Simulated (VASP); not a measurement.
# ZrB (P1) in VASP: single point with PBEsol

Aim: the single point of ZrB with PBEsol.

Everything below comes from runs of VASP 6.6.1. Logs are shortened: lines on timing, memory, paths and dates and some standing lists are left out, and cuts for length are marked.

### 1 The cell of the first run

The typed cell holds 16 atoms: a = 6.620 Å, b = 6.620 Å, c = 6.620 Å, α = 60.00°, β = 60.00°, γ = 60.00°.

### 2 Single point, PBEsol

INCAR reads:

```
  PREC = Accurate
  ENCUT = 520
  EDIFF = 1E-6
  ISMEAR = -1
  SIGMA = 0.0689
  LREAL = Auto
  LASPH = T
  NELM = 100
  ALGO = Normal
  ISIF = 2
  LWAVE = F
  LCHARG = F
  GGA = PS
  NBANDS = 74
```

KPOINTS reads:

```
Automatic mesh
0
Gamma
  2 2 2
  0.5 0.5 0.5
```

POSCAR reads:

```
ZrB
1.0
   -4.6807955995      4.6807955995      0.0000000000
   -4.6807955995      0.0000000000      4.6807955995
    0.0000000000      4.6807955995      4.6807955995
Zr B
8 8
Direct
    0.0022366924      0.0202176100     -0.0122928888
    0.4870946512      0.0161456527     -0.0066340218
    0.0047890363      0.5021784118      0.0017008861
    0.0087187101     -0.0310585021      0.5137411897
    0.4883134611      0.4911108488      0.0154581627
    0.5018235576     -0.0011601660      0.5065821503
   -0.0078700296      0.5057606019      0.4875718137
    0.5181702444      0.4952549093      0.4932543947
    0.7317438729      0.7447675135      0.7642964586
    0.2738100762      0.7502788629      0.7349701406
    0.7454409033      0.2555141481      0.7636367417
    0.7514137127      0.7514169173      0.2372609477
    0.2451476412      0.2798235839      0.7324374515
    0.2292537619      0.7473515828      0.2493599593
    0.7530439911      0.2425820517      0.2599226935
    0.2424985189      0.2413517053      0.2633332248
```

Potentials or basis: VASP PAW PBE potentials, release 64 (Zr_sv, B).

Run with:

```bash
> cat potpaw_PBE.64/Zr_sv/POTCAR potpaw_PBE.64/B/POTCAR > POTCAR
> mpirun -np 1 vasp_std > vasp.out
```

OUTCAR:

```text
PREC = Accurate
   ENCUT = 520
   EDIFF = 1E-6
   ISMEAR = -1
   LREAL = Auto
   LASPH = T
   NELM = 100
   ISIF = 2
   GGA = PS

 ion  position               nearest neighbor table
   1  0.002  0.020  0.988-  11 2.25  14 2.30  15 2.32  13 2.35  12 2.43  10 2.45   2 3.22   3 3.25
                             6 3.25   7 3.27   5 3.27   4 3.30   4 3.35   7 3.36   5 3.37   3 3.38
   2  0.487  0.016  0.993-  16 2.32  11 2.33   9 2.35  13 2.36  12 2.38  14 2.47   3 3.21   1 3.22
                             5 3.22   6 3.23   8 3.25   4 3.32   4 3.32   8 3.38   6 3.39   5 3.40
   3  0.005  0.502  0.002-  12 2.27  13 2.31  16 2.34   9 2.39  15 2.39  10 2.42   4 3.16   7 3.19
                             2 3.21   5 3.21   8 3.24   1 3.25   1 3.38   8 3.38   5 3.41   2 3.42
   4  0.009  0.969  0.514-  14 2.28  10 2.29   9 2.35  16 2.37  15 2.39  11 2.51   3 3.16   7 3.21
                             8 3.26   6 3.28   1 3.30   2 3.32   2 3.32   6 3.34   1 3.35   8 3.37
   5  0.488  0.491  0.015-  11 2.28  14 2.30  16 2.32   9 2.33  10 2.33  15 2.38   7 3.21   3 3.21
                             2 3.22   6 3.26   1 3.27   8 3.28   8 3.35   6 3.37   1 3.37   2 3.40
   6  0.502  0.999  0.507-  10 2.23   9 2.29  15 2.32  16 2.35  13 2.38  12 2.42   2 3.23   1 3.25
                             5 3.26   7 3.26   4 3.28   8 3.30   8 3.33   4 3.34   5 3.37   7 3.37
   7  0.992  0.506  0.488-  14 2.24  16 2.29  12 2.30  11 2.33  13 2.34   9 2.42   8 3.15   3 3.19
                             5 3.21   4 3.21   6 3.26   1 3.27   1 3.36   6 3.37   5 3.42   4 3.42
   8  0.518  0.495  0.493-  15 2.28  12 2.29  13 2.29  10 2.33  11 2.33  14 2.50   7 3.15   3 3.24
                             2 3.25   4 3.26   5 3.28   6 3.30   6 3.33   5 3.35   4 3.37   3 3.38
   9  0.732  0.745  0.764-   6 2.29   5 2.33   2 2.35   4 2.35   3 2.39   7 2.42
  10  0.274  0.750  0.735-   6 2.23   4 2.29   8 2.33   5 2.33   3 2.42   1 2.45
  11  0.745  0.256  0.764-   1 2.25   5 2.28   7 2.33   2 2.33   8 2.33   4 2.51
  12  0.751  0.751  0.237-   3 2.27   8 2.29   7 2.30   2 2.38   6 2.42   1 2.43
  13  0.245  0.280  0.732-   8 2.29   3 2.31   7 2.34   1 2.35   2 2.36   6 2.38
  14  0.229  0.747  0.249-   7 2.24   4 2.28   5 2.30   1 2.30   2 2.47   8 2.50
  15  0.753  0.243  0.260-   8 2.28   6 2.32   1 2.32   5 2.38   4 2.39   3 2.39
  16  0.242  0.241  0.263-   7 2.29   5 2.32   2 2.32   3 2.34   6 2.35   4 2.37

  LATTYP: Found a face centered cubic cell.
 ALAT       =     9.3615911990

  Lattice vectors:

 A1 = (  -4.6807955995,   4.6807955995,   0.0000000000)
 A2 = (  -4.6807955995,   0.0000000000,   4.6807955995)
 A3 = (   0.0000000000,   4.6807955995,   4.6807955995)

Analysis of symmetry for initial positions (statically):
=====================================================================
 Subroutine PRICEL returns:
 Original cell was already a primitive cell.

 Routine SETGRP: Setting up the symmetry group for a
 face centered cubic supercell.

 Subroutine GETGRP returns: Found  1 space group operations
 (whereof  1 operations were pure point group operations)
 out of a pool of 48 trial point group operations.

The static configuration has the point symmetry C_1 .

Analysis of symmetry for dynamics (positions and initial velocities):
=====================================================================
 Subroutine PRICEL returns:
 Original cell was already a primitive cell.

 Routine SETGRP: Setting up the symmetry group for a
 face centered cubic supercell.

 Subroutine GETGRP returns: Found  1 space group operations
 (whereof  1 operations were pure point group operations)
 out of a pool of 48 trial point group operations.

The dynamic configuration has the point symmetry C_1 .

 Subroutine INISYM returns: Found  1 space group operations
 (whereof  1 operations are pure point group operations),
 and found     1 'primitive' translations

----------------------------------------------------------------------------------------

                                     Primitive cell

  volume of cell :     205.1110

  direct lattice vectors                    reciprocal lattice vectors
    -4.680795599  4.680795599  0.000000000    -0.106819448  0.106819448 -0.106819448
    -4.680795599  0.000000000  4.680795599    -0.106819448 -0.106819448  0.106819448
     0.000000000  4.680795599  4.680795599     0.106819448  0.106819448  0.106819448

  length of vectors
     6.619644620  6.619644620  6.619644620     0.185016710  0.185016710  0.185016710

[... 40 lines left out ...]

Automatic generation of k-mesh.
 Grid dimensions read from file:
 generate k-points for:    2    2    2

 Generating k-lattice:

  Cartesian coordinates                     Fractional coordinates (reciprocal lattice)
    -0.053409724  0.053409724 -0.053409724     0.500000000  0.000000000  0.000000000
    -0.053409724 -0.053409724  0.053409724     0.000000000  0.500000000  0.000000000
     0.053409724  0.053409724  0.053409724     0.000000000  0.000000000  0.500000000

  Length of vectors
     0.092508355  0.092508355  0.092508355

  Shift w.r.t. Gamma in fractional coordinates (k-lattice)
     0.500000000  0.500000000  0.500000000

 Subroutine IBZKPT returns following result:
 ===========================================

 Found     16 irreducible k-points:

 Following reciprocal coordinates:
            Coordinates               Weight
  0.250000  0.250000  0.250000      2.000000
  0.250000  0.000000  0.000000      2.000000
  0.000000  0.000000 -0.250000      2.000000
  0.000000  0.250000  0.000000      2.000000
 -0.250000  0.250000  0.250000      2.000000
  0.250000 -0.250000  0.250000      2.000000
[... 8 lines left out ...]
  0.000000  0.250000  0.500000      2.000000
  0.500000  0.250000  0.000000      2.000000
   k-points           NKPTS =     16   k-points in BZ     NKDIM =     16   number of bands    NBANDS=     74
   number of dos      NEDOS =    301   number of ions     NIONS =     16
   total plane-waves  NPLWV = 125000
   dimension x,y,z NGX =    50 NGY =   50 NGZ =   50
   dimension x,y,z NGXF=   100 NGYF=  100 NGZF=  100
   ions per type =               8   8
   NGX,Y,Z   is equivalent  to a cutoff of  12.56, 12.56, 12.56 a.u.
   NGXF,Y,Z  is equivalent  to a cutoff of  25.11, 25.11, 25.11 a.u.
 SYSTEM =  unknown system
   PREC   = accura    normal or accurate (medium, high low for compatibility)
   ISTART =      0    job   : 0-new  1-cont  2-samecut
   ICHARG =      2    charge: 1-file 2-atom 10-const
   ISPIN  =      1    spin polarized calculation?
   LNONCOLLINEAR =      F non collinear calculations
   LSORBIT =      F    spin-orbit coupling
   LASPH  =      T    aspherical Exc in radial PAW
   ENCUT  =  520.0 eV  38.22 Ry    6.18 a.u.  12.31 12.31 12.31*2*pi/ulx,y,z
   NELM   =    100;   NELMIN=  2; NELMDL= -5     # of ELM steps
   EDIFF  = 0.1E-05   stopping-criterion for ELM
   LREAL  =      T    real-space projection
   EDIFFG = 0.1E-04   stopping-criterion for IOM
   NSW    =      0    number of steps for IOM
   IBRION =     -1    ionic relax: 0-MD 1-quasi-New 2-CG
   NFREE  =      0    steps in history (QN), initial steepest desc. (CG)
   ISIF   =      2    stress and relaxation
   ISYM   =      2    0-nonsym 1-usesym 2-fastsym
   POTIM  = 0.5000    time-step for ionic-motion
   TEBEG  =    0.0;   TEEND  =   0.0 temperature during run
   PSTRESS=    0.0 pullay stress
   NELECT =     120.0000    total number of electrons
   NUPDOWN=      -1.0000    fix difference up-down
   EMIN   =  10.00;   EMAX   =-10.00  energy-range for DOS
   EFERMI =   0.00;   METHOD = LEGACY
   ISMEAR =    -1;   SIGMA  =   0.07  broadening in eV -4-tet -1-fermi 0-gaus
   EFERMI_NEDOS =   21; number of points for ismear=-14 and -15
   IALGO  =     38    algorithm
   IMIX   =      4    mixing-type and parameters
     AMIX     =   0.40;   BMIX     =  1.00
     AMIX_MAG =   1.60;   BMIX_MAG =  1.00
  volume/ion in A,a.u.               =      12.82        86.51
  Fermi-wavevector in a.u.,A,eV,Ry     =   1.369217  2.587445 25.507588  1.874755
  Thomas-Fermi vector in A             =   2.495112
   LORBIT       =      0    0 simple, 1 ext, 2 COOP (PROOUT), +10 PAW based schemes
   GGA     = PS    functional components
   LHFCALC =     F    Hartree Fock is set to
   AEXX    =    0.0000 exact exchange contribution
   IVDW    =     0    specifies the selected vdW correction
   LEPSILON=     F    determine dielectric tensor
   LRPA    =     F    only Hartree local field effects (RPA)
 non-spin polarized calculation
  energy-cutoff  :      520.00
  volume of cell :      205.11
 maximum number of plane-waves:      5522
 NGX is ok and might be reduce to    50
   NGX = 25   NGY = 25   NGZ = 25

 number of electron     120.0000000 magnetization

 Free energy of the ion-electron system (eV)
  ---------------------------------------------------
  ext. energy  EPLUGINS =         0.00000000
  ---------------------------------------------------
  free energy    TOTEN  =      -133.24648578 eV

  energy without entropy =     -133.09919639  energy(sigma->0) =     -133.17284108

 E-fermi :   8.7054     XC(G=0): -12.2304

 val. band max:        8.6964754920   @ k =   0.5000   0.2500   0.0000
 cond. band min:       8.7158540944   @ k =   0.5000  -0.2500   0.5000
 fundamental gap:      0.0193786024
 Fermi energy:         8.7054174183

 k-point     1 :       0.2500    0.2500    0.2500
  band No.  band energies     occupation
      1     -38.0891      2.00000
      2     -38.0267      2.00000
      3     -37.9807      2.00000
      4     -37.9630      2.00000
      5     -37.9100      2.00000
      6     -37.8722      2.00000
[... 1189 lines left out ...]
     71      12.6071      0.00000
     72      12.8532      0.00000
 [bands above 72 left out]

------------------------ aborting loop because EDIFF is reached ----------------------------------------

  FORCE on cell =-STRESS in cart. coord.  units (eV):
  Direction    XX          YY          ZZ          XY          YZ          ZX
  --------------------------------------------------------------------------------------
  -------------------------------------------------------------------------------------
  Total       31.8680005     30.8588128     32.1854952     -0.4232017      0.3988342      0.2369591
  in kB      248.9295030    241.0464670    251.4095394     -3.3057419      3.1154010      1.8509512
  external PRESSURE =     247.1285031 kB  Pullay stress =       0.0000000 kB

 VOLUME and BASIS-vectors are now :
 -----------------------------------------------------------------------------
  energy-cutoff  :      520.00
  volume of cell :      205.11
      direct lattice vectors                 reciprocal lattice vectors
    -4.680795599  4.680795599  0.000000000    -0.106819448  0.106819448 -0.106819448
    -4.680795599  0.000000000  4.680795599    -0.106819448 -0.106819448  0.106819448
     0.000000000  4.680795599  4.680795599     0.106819448  0.106819448  0.106819448

 POSITION                                       TOTAL-FORCE (eV/Angst)
 -----------------------------------------------------------------------------------
     -0.10510      4.63372      4.71789         1.195952      0.566990     -0.784238
     -2.35556      6.92973      4.72532         0.709645      1.134047     -0.536574
     -2.37301      0.03038      2.35856         0.293677     -0.642698     -0.405734
     -4.57623      2.44553      6.94013        -1.027613     -1.266235      1.565638
     -4.58448      2.35805      2.37115        -1.059183      0.192565     -0.099138
     -7.02430      4.72014      7.04657        -0.529507     -0.884463     -0.481154
[... 8 lines left out ...]
     -4.66032      4.74149      2.35212        -0.326759      0.152159     -0.280246
     -2.26480      2.36769      2.36233         0.282285      0.042988     -0.190234
 -----------------------------------------------------------------------------------
    total drift:                                0.000564     -0.001901     -0.000614

  FREE ENERGIE OF THE ION-ELECTRON SYSTEM (eV)
  ---------------------------------------------------
  free  energy   TOTEN  =      -133.2464857782 eV

  energy  without entropy=     -133.0991963902  energy(sigma->0) =     -133.17284108
```

Wall time 8.2 min (1 thread of AMD EPYC 9R14 (Zen 4), shared host); peak memory 0.4 GiB.

What came out:

| Item | Value |
| --- | --- |
| Free energy | -133.2465 eV |
| Pressure | 24.7 GPa |
| Largest force | 2.261 eV/Å |
| Band gap on the k mesh | zero (bands 60 and 61 overlap by 1.35 eV) |

Forces on the atoms (eV/Å):
```
Zr   1.196  0.567 -0.784
Zr   0.710  1.134 -0.537
Zr   0.294 -0.643 -0.406
Zr  -1.028 -1.266  1.566
Zr  -1.059  0.193 -0.099
Zr  -0.530 -0.884 -0.481
Zr   0.653  1.160  0.970
Zr   0.570 -1.125  0.698
B   -0.107  0.553 -0.219
B    0.966  0.352  0.502
B    0.172 -0.488 -0.998
B   -0.771 -0.497  0.679
B    0.179  0.073 -0.297
B   -1.199  0.676 -0.123
B   -0.327  0.152 -0.280
B    0.282  0.043 -0.190
```

Caveat: the k points lie up to 0.58 Å⁻¹ apart, too coarse for converged energies and pressures of a metal; the atoms stand as in a frame of molecular dynamics; the PAW data sets were made with another functional, which shifts forces and pressure a little.
